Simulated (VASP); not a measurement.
# Si in VASP: notebook

Runs on Si. Level: PBE+D3(BJ). Tasks: single point.

All numbers are computed with VASP 6.6.1; they aren't measurements. Logs are shortened: lines on timing, memory, paths and dates and some standing lists are left out, and cuts for length are marked.

### Step 1. The cell of the first run

The cell holds a slab with vacuum, 2 atoms: a = 3.669 Å, b = 3.669 Å, c = 28.000 Å, α = 90.00°, β = 90.00°, γ = 120.00°.

### Step 2. Single point, PBE+D3(BJ)

The input, INCAR:

```
ALGO = Normal ; DIPOL = 0.5 0.5 0.500
EDIFF = 1E-6 ; ENCUT = 400
GGA = PE ; GGA_COMPAT = F
IDIPOL = 3 ; ISIF = 2
ISMEAR = 0 ; IVDW = 12
LASPH = T ; LCHARG = F
LDIPOL = T ; LREAL = F
LWAVE = F ; NBANDS = 11
NELM = 120 ; NELMDL = -8
PREC = Accurate ; SIGMA = 0.1
```

The input, KPOINTS:

```
k-points
0
Gamma
  15 15 1
```

The input, POSCAR:

```
Si
1.0
    3.6690000000      0.0000000000      0.0000000000
   -1.8345000000      3.1774472065      0.0000000000
    0.0000000000      0.0000000000     28.0000000000
Si
2
Direct
    0.3333333333      0.6666666667      0.5101964286
    0.6666666667      0.3333333333      0.4898035714
```

Potentials or basis: VASP PAW PBE potentials, release 64 (Si).

On the command line:

```bash
cat potpaw_PBE.64/Si/POTCAR > POTCAR
mpirun -np 1 vasp_std > vasp.out
```

OUTCAR:

```text
EDIFF = 1E-6
   ENCUT = 400
   GGA = PE
   ISIF = 2
   ISMEAR = 0
   IVDW = 12
   LASPH = T
   LREAL = F
   NELM = 120
   NELMDL = -8
   PREC = Accurate
 IVDW          = 12

 ion  position               nearest neighbor table
   1  0.333  0.667  0.510-   2 2.19   2 2.19   2 2.19
   2  0.667  0.333  0.490-   1 2.19   1 2.19   1 2.19

  LATTYP: Found a hexagonal cell.
 ALAT       =     3.6690000000
 C/A-ratio  =     7.6315072227

  Lattice vectors:

 A1 = (   3.6690000000,   0.0000000000,   0.0000000000)
 A2 = (  -1.8345000000,   3.1774472065,   0.0000000000)
 A3 = (   0.0000000000,   0.0000000000,  28.0000000000)

Analysis of symmetry for initial positions (statically):
=====================================================================
 Subroutine PRICEL returns:
 Original cell was already a primitive cell.

 Routine SETGRP: Setting up the symmetry group for a
 hexagonal supercell.

 Subroutine GETGRP returns: Found 12 space group operations
 (whereof 12 operations were pure point group operations)
 out of a pool of 24 trial point group operations.

The static configuration has the point symmetry D_3d.

Analysis of symmetry for dynamics (positions and initial velocities):
=====================================================================
 Subroutine PRICEL returns:
 Original cell was already a primitive cell.

 Routine SETGRP: Setting up the symmetry group for a
 hexagonal supercell.

 Subroutine GETGRP returns: Found 12 space group operations
 (whereof 12 operations were pure point group operations)
 out of a pool of 24 trial point group operations.

The dynamic configuration has the point symmetry D_3d.

 Subroutine INISYM returns: Found 12 space group operations
 (whereof 12 operations are pure point group operations),
 and found     1 'primitive' translations

----------------------------------------------------------------------------------------

                                     Primitive cell

  volume of cell :     326.4255

  direct lattice vectors                    reciprocal lattice vectors
     3.669000000  0.000000000  0.000000000     0.272553829  0.157359027  0.000000000
    -1.834500000  3.177447207  0.000000000     0.000000000  0.314718054  0.000000000
     0.000000000  0.000000000 28.000000000     0.000000000  0.000000000  0.035714286

  length of vectors
     3.669000000  3.669000000 28.000000000     0.314718054  0.314718054  0.035714286

  position of ions in fractional coordinates (direct lattice)
     0.333333333  0.666666667  0.510196429
     0.666666667  0.333333333  0.489803571

  ion indices of the primitive-cell ions
   primitive index   ion index
                 1           1
                 2           2

----------------------------------------------------------------------------------------

 KPOINTS: k-points

Automatic generation of k-mesh.
 Grid dimensions read from file:
 generate k-points for:   15   15    1

 Generating k-lattice:

  Cartesian coordinates                     Fractional coordinates (reciprocal lattice)
     0.018170255  0.010490602  0.000000000     0.066666667 -0.000000000  0.000000000
     0.000000000  0.020981204  0.000000000     0.000000000  0.066666667  0.000000000
     0.000000000  0.000000000  0.035714286     0.000000000  0.000000000  1.000000000

  Length of vectors
     0.020981204  0.020981204  0.035714286

  Shift w.r.t. Gamma in fractional coordinates (k-lattice)
     0.000000000  0.000000000  0.000000000

 Subroutine IBZKPT returns following result:
 ===========================================

 Found     27 irreducible k-points:

 Following reciprocal coordinates:
            Coordinates               Weight
  0.000000  0.000000  0.000000      1.000000
  0.066667  0.000000  0.000000      6.000000
  0.133333  0.000000  0.000000      6.000000
  0.200000 -0.000000  0.000000      6.000000
  0.266667  0.000000  0.000000      6.000000
  0.333333 -0.000000  0.000000      6.000000
[... 16 lines left out ...]
  0.333333  0.200000  0.000000     12.000000
  0.400000  0.200000  0.000000      6.000000
 [... further k-points ...]
   k-points           NKPTS =     27   k-points in BZ     NKDIM =     27   number of bands    NBANDS=     11
   number of dos      NEDOS =    301   number of ions     NIONS =      2
   total plane-waves  NPLWV = 110592
   dimension x,y,z NGX =    24 NGY =   24 NGZ =  192
   dimension x,y,z NGXF=    48 NGYF=   48 NGZF=  384
   ions per type =               2
   NGX,Y,Z   is equivalent  to a cutoff of  10.87, 10.87, 11.40 a.u.
   NGXF,Y,Z  is equivalent  to a cutoff of  21.75, 21.75, 22.80 a.u.
 SYSTEM =  unknown system
   PREC   = accura    normal or accurate (medium, high low for compatibility)
   ISTART =      0    job   : 0-new  1-cont  2-samecut
   ICHARG =      2    charge: 1-file 2-atom 10-const
   ISPIN  =      1    spin polarized calculation?
   LNONCOLLINEAR =      F non collinear calculations
   LSORBIT =      F    spin-orbit coupling
   LASPH  =      T    aspherical Exc in radial PAW
   ENCUT  =  400.0 eV  29.40 Ry    5.42 a.u.   5.98  5.98 45.66*2*pi/ulx,y,z
   NELM   =    120;   NELMIN=  2; NELMDL= -8     # of ELM steps
   EDIFF  = 0.1E-05   stopping-criterion for ELM
   LREAL  =      F    real-space projection
   EDIFFG = 0.1E-04   stopping-criterion for IOM
   NSW    =      0    number of steps for IOM
   IBRION =     -1    ionic relax: 0-MD 1-quasi-New 2-CG
   NFREE  =      0    steps in history (QN), initial steepest desc. (CG)
   ISIF   =      2    stress and relaxation
   ISYM   =      2    0-nonsym 1-usesym 2-fastsym
   POTIM  = 0.5000    time-step for ionic-motion
   TEBEG  =    0.0;   TEEND  =   0.0 temperature during run
   PSTRESS=    0.0 pullay stress
   NELECT =       8.0000    total number of electrons
   NUPDOWN=      -1.0000    fix difference up-down
   EMIN   =  10.00;   EMAX   =-10.00  energy-range for DOS
   EFERMI =   0.00;   METHOD = LEGACY
   ISMEAR =     0;   SIGMA  =   0.10  broadening in eV -4-tet -1-fermi 0-gaus
   EFERMI_NEDOS =   21; number of points for ismear=-14 and -15
   IALGO  =     38    algorithm
   IMIX   =      4    mixing-type and parameters
     AMIX     =   0.40;   BMIX     =  1.00
     AMIX_MAG =   1.60;   BMIX_MAG =  1.00
  volume/ion in A,a.u.               =     163.21      1101.41
  Fermi-wavevector in a.u.,A,eV,Ry     =   0.475529  0.898619  3.076653  0.226128
  Thomas-Fermi vector in A             =   1.470423
   LORBIT       =      0    0 simple, 1 ext, 2 COOP (PROOUT), +10 PAW based schemes
   GGA     = PE    functional components
   LHFCALC =     F    Hartree Fock is set to
   AEXX    =    0.0000 exact exchange contribution
   IVDW    =    12    specifies the selected vdW correction
   LEPSILON=     F    determine dielectric tensor
   LRPA    =     F    only Hartree local field effects (RPA)
 non-spin polarized calculation
 Gauss-broadening in eV      SIGMA  =   0.10
  energy-cutoff  :      400.00
  volume of cell :      326.43
 maximum number of plane-waves:      5981
 NGX is ok and might be reduce to    24

 number of electron       8.0000000 magnetization

 dipolmoment           0.000000      0.000000      0.000000 electrons x Angstroem

 Free energy of the ion-electron system (eV)
  ---------------------------------------------------
  ext. energy  EPLUGINS =         0.00000000
  ---------------------------------------------------
  free energy    TOTEN  =        -9.35938728 eV

  energy without entropy =       -9.35838427  energy(sigma->0) =       -9.35888578

 E-fermi :  -3.2321     XC(G=0):  -1.6194

 val. band max:       -3.2321342519   @ k =   0.3333   0.3333   0.0000
 cond. band min:      -3.2321342494   @ k =   0.3333   0.3333   0.0000
 fundamental gap:      0.0000000024
 Fermi energy:        -3.2321342509

 k-point     1 :       0.0000    0.0000    0.0000
  band No.  band energies     occupation
      1     -14.7118      2.00000
      2      -6.8061      2.00000
      3      -3.9262      2.00000
      4      -3.9262      2.00000
      5      -1.0803      0.00000
      6       0.2798      0.00000
      7       0.2798      0.00000
      8       0.3174      0.00000
      9       0.9852      0.00000
     10       1.2427      0.00000
     11       1.6952      0.00000

 k-point     2 :       0.0667    0.0000    0.0000
  band No.  band energies     occupation
      1     -14.6531      2.00000
      2      -6.7547      2.00000
      3      -4.3475      2.00000
      4      -4.0443      2.00000
      5      -1.0363      0.00000
      6       0.1385      0.00000
      7       0.5068      0.00000
      8       0.7411      0.00000
      9       1.0597      0.00000
     10       1.3072      0.00000
     11       1.7617      0.00000

 k-point     3 :       0.1333    0.0000    0.0000
  band No.  band energies     occupation
      1     -14.4775      2.00000
      2      -6.6141      2.00000
      3      -5.2765      2.00000
      4      -4.3326      2.00000
      5      -0.9187      0.00000
      6      -0.2172      0.00000
      7       1.1184      0.00000
      8       1.2236      0.00000
      9       1.4936      0.00000
     10       1.7304      0.00000
     11       1.8785      0.00000

 k-point     4 :       0.2000   -0.0000    0.0000
  band No.  band energies     occupation
      1     -14.1875      2.00000
      2      -6.6675      2.00000
      3      -6.0671      2.00000
      4      -4.6776      2.00000
      5      -0.8327      0.00000
      6      -0.5874      0.00000
      7       1.5322      0.00000
      8       1.6758      0.00000
      9       1.9261      0.00000
     10       1.9840      0.00000
     11       2.2790      0.00000

 k-point     5 :       0.2667    0.0000    0.0000
  band No.  band energies     occupation
      1     -13.7880      2.00000
      2      -7.6455      2.00000
      3      -5.8417      2.00000
      4      -5.0025      2.00000
      5      -1.1356      0.00000
      6      -0.6963      0.00000
      7       1.2574      0.00000
      8       2.0204      0.00000
      9       2.3273      0.00000
     10       2.7381      0.00000
     11       2.8601      0.00000
[... 211 lines left out ...]
 k-point    21 :       0.2000    0.2000    0.0000
  band No.  band energies     occupation
      1     -13.1731      2.00000
      2      -8.5306      2.00000
      3      -6.4058      2.00000
      4      -5.2588      2.00000
      5      -1.2229      0.00000
      6       1.0085      0.00000
      7       1.5533      0.00000
      8       1.7001      0.00000
      9       2.2665      0.00000
     10       2.8871      0.00000
     11       3.0496      0.00000

 k-point    22 :       0.2667    0.2000    0.0000
  band No.  band energies     occupation
      1     -12.6401      2.00000
      2      -9.3162      2.00000
      3      -6.8704      2.00000
      4      -4.7578      2.00000
      5      -1.7732      0.00000
      6       1.0966      0.00000
      7       1.5857      0.00000
      8       1.9349      0.00000
      9       2.8637      0.00000
     10       3.4644      0.00000
     11       3.7071      0.00000

 k-point    23 :       0.3333    0.2000    0.0000
  band No.  band energies     occupation
      1     -12.0674      2.00000
      2     -10.0675      2.00000
      3      -7.1384      2.00000
      4      -4.2244      2.00000
      5      -2.3813      0.00000
      6       1.0089      0.00000
      7       1.2852      0.00000
      8       2.5356      0.00000
      9       3.8287      0.00000
     10       4.2181      0.00000
     11       4.4933      0.00000

 k-point    24 :       0.4000    0.2000    0.0000
  band No.  band energies     occupation
      1     -11.7181      2.00000
      2     -10.4813      2.00000
      3      -7.2251      2.00000
      4      -3.9072      2.00000
      5      -2.7310      0.00000
      6       0.9765      0.00000
      7       1.1757      0.00000
      8       3.0681      0.00000
      9       3.5589      0.00000
     10       5.0453      0.00000
     11       5.1989      0.00000

 [... further k-points ...]

------------------------ aborting loop because EDIFF is reached ----------------------------------------

 vacuum level on the upper side and lower side of the slab       (xc-potential included)        -0.010        -0.010

 Edisp (eV)   -0.41628

 E8    (eV) :    -0.1853

  FORCE on cell =-STRESS in cart. coord.  units (eV):
  Direction    XX          YY          ZZ          XY          YZ          ZX
  --------------------------------------------------------------------------------------
  -------------------------------------------------------------------------------------
  Total       3.97255     3.97255     0.17370     0.00000     0.00000     0.00000
  in kB      19.49825    19.49825     0.85254     0.00000     0.00000     0.00000
  external pressure =       13.28 kB  Pullay stress =        0.00 kB

 VOLUME and BASIS-vectors are now :
 -----------------------------------------------------------------------------
  energy-cutoff  :      400.00
  volume of cell :      326.43
      direct lattice vectors                 reciprocal lattice vectors
     3.669000000  0.000000000  0.000000000     0.272553829  0.157359027  0.000000000
    -1.834500000  3.177447207  0.000000000     0.000000000  0.314718054  0.000000000
     0.000000000  0.000000000 28.000000000     0.000000000  0.000000000  0.035714286

 POSITION                                       TOTAL-FORCE (eV/Angst)
 -----------------------------------------------------------------------------------
     -0.00000      2.11830     14.28550         0.000000     -0.000000      0.312871
      1.83450      1.05915     13.71450        -0.000000      0.000000     -0.312871
 -----------------------------------------------------------------------------------
    total drift:                               -0.000000     -0.000000     -0.000000

  FREE ENERGIE OF THE ION-ELECTRON SYSTEM (eV)
  ---------------------------------------------------
  free  energy   TOTEN  =        -9.7756623943 eV

  energy  without entropy=       -9.7746593906  energy(sigma->0) =       -9.77516089

 vacuum level on the upper side and lower side of the slab         1.245         1.245
```

Run time: 73 s. Hardware: 1 thread of Intel Xeon 8481C, shared host; peak memory 0.33 GiB.

Results:

```
Free energy                : -9.7757 eV
Largest force              : 0.313 eV/Å
Band gap on the k mesh     : zero (filled and empty bands touch)
Dispersion energy per atom : -0.208 eV
```

Forces in eV/Å, atoms in the order of the input:
```
Si   0.000  0.000  0.313
Si   0.000  0.000 -0.313
```

### Step 3. Single point, PBE+D3(BJ)

This run uses another cell than the first one.

The input, INCAR:

```
SYSTEM = Si
PREC     = Accurate       ! precision mode
ENCUT    = 400            ! plane-wave cutoff, eV
EDIFF    = 1E-6           ! SCF threshold, eV
ISMEAR   = 0              ! smearing method
SIGMA    = 0.1            ! smearing width, eV
LREAL    = .FALSE.        ! projectors in reciprocal space
LASPH    = .TRUE.         ! aspherical terms in the spheres
NELM     = 120            ! most SCF steps
ALGO     = Normal         ! electronic algorithm
ISIF     = 2              ! what is computed and relaxed
LWAVE    = .FALSE.        ! write WAVECAR
LCHARG   = .TRUE.         ! write CHGCAR
LDIPOL   = .TRUE.       
IDIPOL   = 3            
DIPOL    = 0.5 0.5 0.500
GGA      = PE             ! functional
IVDW     = 12             ! dispersion correction
LELF     = .TRUE.         ! ELF
LVHAR    = .TRUE.       
LVACPOTAV= .TRUE.       
NBANDS   = 11             ! bands
GGA_COMPAT= .FALSE.      
NELMDL   = -8
```

The input, KPOINTS:

```
Automatic mesh
0
G
  15 15 1
  0 0 0
```

The input, POSCAR:

```
Si
1.0
    3.9160000000      0.0000000000      0.0000000000
   -1.9580000000      3.3913554812      0.0000000000
    0.0000000000      0.0000000000     28.0000000000
Si
2
Direct
    0.3333333333      0.6666666667      0.5051071429
    0.6666666667      0.3333333333      0.4948928571
```

Potentials or basis: VASP PAW PBE potentials, release 64 (Si).

On the command line:

```bash
cat potpaw_PBE.64/Si/POTCAR > POTCAR
mpirun -np 1 vasp_std > vasp.out
```

OUTCAR:

```text
SYSTEM = Si
   PREC = Accurate
   ENCUT = 400
   EDIFF = 1E-6
   ISMEAR = 0
   LREAL = .FALSE.
   LASPH = .TRUE.
   NELM = 120
   ISIF = 2
   GGA = PE
   IVDW = 12
   NELMDL = -8
 IVDW          = 12

 ion  position               nearest neighbor table
   1  0.333  0.667  0.505-   2 2.28   2 2.28   2 2.28
   2  0.667  0.333  0.495-   1 2.28   1 2.28   1 2.28

  LATTYP: Found a hexagonal cell.
 ALAT       =     3.9160000000
 C/A-ratio  =     7.1501532176

  Lattice vectors:

 A1 = (   3.9160000000,   0.0000000000,   0.0000000000)
[... 529 lines left out ...]
 Edisp (eV)   -0.36782

 E8    (eV) :    -0.1635

  FORCE on cell =-STRESS in cart. coord.  units (eV):
  Direction    XX          YY          ZZ          XY          YZ          ZX
  --------------------------------------------------------------------------------------
  -------------------------------------------------------------------------------------
  Total      -1.03103    -1.03103     0.02540     0.00000     0.00000     0.00000
  in kB      -4.44231    -4.44231     0.10942     0.00000     0.00000     0.00000
  external pressure =       -2.93 kB  Pullay stress =        0.00 kB

 VOLUME and BASIS-vectors are now :
 -----------------------------------------------------------------------------
  energy-cutoff  :      400.00
  volume of cell :      371.86
      direct lattice vectors                 reciprocal lattice vectors
     3.916000000  0.000000000  0.000000000     0.255362615  0.147433674  0.000000000
    -1.958000000  3.391355481  0.000000000     0.000000000  0.294867349  0.000000000
     0.000000000  0.000000000 28.000000000     0.000000000  0.000000000  0.035714286

 POSITION                                       TOTAL-FORCE (eV/Angst)
 -----------------------------------------------------------------------------------
     -0.00000      2.26090     14.14300         0.000000      0.000000      0.102615
      1.95800      1.13045     13.85700        -0.000000      0.000000     -0.102615
 -----------------------------------------------------------------------------------
    total drift:                                0.000000     -0.000000     -0.000000

  FREE ENERGIE OF THE ION-ELECTRON SYSTEM (eV)
  ---------------------------------------------------
  free  energy   TOTEN  =        -9.9183059131 eV

  energy  without entropy=       -9.9173029093  energy(sigma->0) =       -9.91780441

 vacuum level on the upper side and lower side of the slab         1.172         1.172
```

OSZICAR:

```text
N       E                     dE             d eps       ncg     rms          rms(c)
DAV:   1     0.355405735186E+02    0.35541E+02   -0.18802E+03   594   0.356E+02
DAV:   2    -0.696674278537E+01   -0.42507E+02   -0.39434E+02   884   0.688E+01
DAV:   3    -0.976185156946E+01   -0.27951E+01   -0.27887E+01   828   0.216E+01
[... 16 lines left out ...]
DAV:  20    -0.955046238505E+01   -0.17975E-04   -0.70947E-07   808   0.240E-03    0.229E-03
DAV:  21    -0.955047761778E+01   -0.15233E-04   -0.50916E-07   717   0.198E-03    0.642E-04
DAV:  22    -0.955048317722E+01   -0.55594E-05   -0.10595E-07   799   0.963E-04    0.101E-03
DAV:  23    -0.955048513457E+01   -0.19573E-05   -0.26737E-08   749   0.556E-04    0.120E-04
DAV:  24    -0.955048583702E+01   -0.70246E-06   -0.27387E-09   765   0.184E-04
   1 F= -.99183059E+01 E0= -.99178044E+01  d E =-.100300E-02
```

It took 2.3 min on 1 thread of Intel Xeon 8481C, shared host; peak memory 0.41 GiB.

What came out:

| Item | Value |
| --- | --- |
| Free energy | -9.9183 eV |
| Largest force | 0.103 eV/Å |
| Band gap on the k mesh | zero (filled and empty bands touch) |
| Dispersion energy per atom | -0.184 eV |

Forces on the atoms (eV/Å):
```
Si   0.000  0.000  0.103
Si   0.000  0.000 -0.103
```

Levels at points of the mesh, in eV from the Fermi level:
| k point | band 2 | band 3 | band 4 | band 5 | band 6 | band 7 |
| --- | --- | --- | --- | --- | --- | --- |
| (0.00, 0.00, 0.00) | -3.06 | -1.61 | -1.61 | 1.33 | 2.69 | 2.69 |
